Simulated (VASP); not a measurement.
A run of VASP 6.6.1 is set up as follows.

The input INCAR:

```
SYSTEM = SnGe2N2
ALGO = Normal
EDIFF = 1E-6
ENCUT = 600
GGA = PE
GGA_COMPAT = .False.
ISIF = 2
ISMEAR = 0
LASPH = .True.
LCHARG = .False.
LREAL = .False.
LWAVE = .False.
NBANDS = 34
NELM = 120
PREC = Accurate
SIGMA = 0.15
```

KPOINTS

```
k-points
0
Gamma
  4 4 2
  0 0 0
```

Contents of POSCAR:

```
SnGe2N2
1.0
    3.1137027257      0.0000000000      0.0000000000
   -1.5568513628      2.6965456603      0.0000000000
    0.0000000000      0.0000000000     11.9946300919
Sn Ge N
1 2 2
Direct
    0.0000000000      0.0000000000      0.0000000000
    0.3333333333      0.6666666667      0.6065216318
    0.3333333333      0.6666666667      0.3934783682
    0.6666666667      0.3333333333      0.6593354888
    0.6666666667      0.3333333333      0.3406645112
```

Potentials or basis: VASP PAW PBE potentials, release 64 (Sn_d, Ge_d, N).

Run with:

```console
$ cat potpaw_PBE.64/Sn_d/POTCAR potpaw_PBE.64/Ge_d/POTCAR potpaw_PBE.64/N/POTCAR > POTCAR
$ mpirun -np 1 vasp_std > vasp.out
```

Problem. Predict the pressure.

Solution. 0.1 GPa.

Problem. Estimate the largest force.

Solution. 0.073 eV/Å.

Problem. Estimate the band gap on the k mesh.

Solution. 0.25 eV (least direct gap 1.00 eV).

Stress tensor (GPa, compression positive):
```
-0.12  0.00  0.00
 0.00 -0.12  0.00
 0.00  0.00  0.55
```

Caveat: the k points lie up to 0.58 Å⁻¹ apart; spin-orbit coupling is left out, which moves the levels of the heavy elements. A k mesh can miss the band edges.

Time and hardware: the PBE single point behind this (5 atoms in its input) needed 43 s (wall time) on one MPI rank of Intel Xeon (Emerald Rapids). The host was shared, so the time is rough.
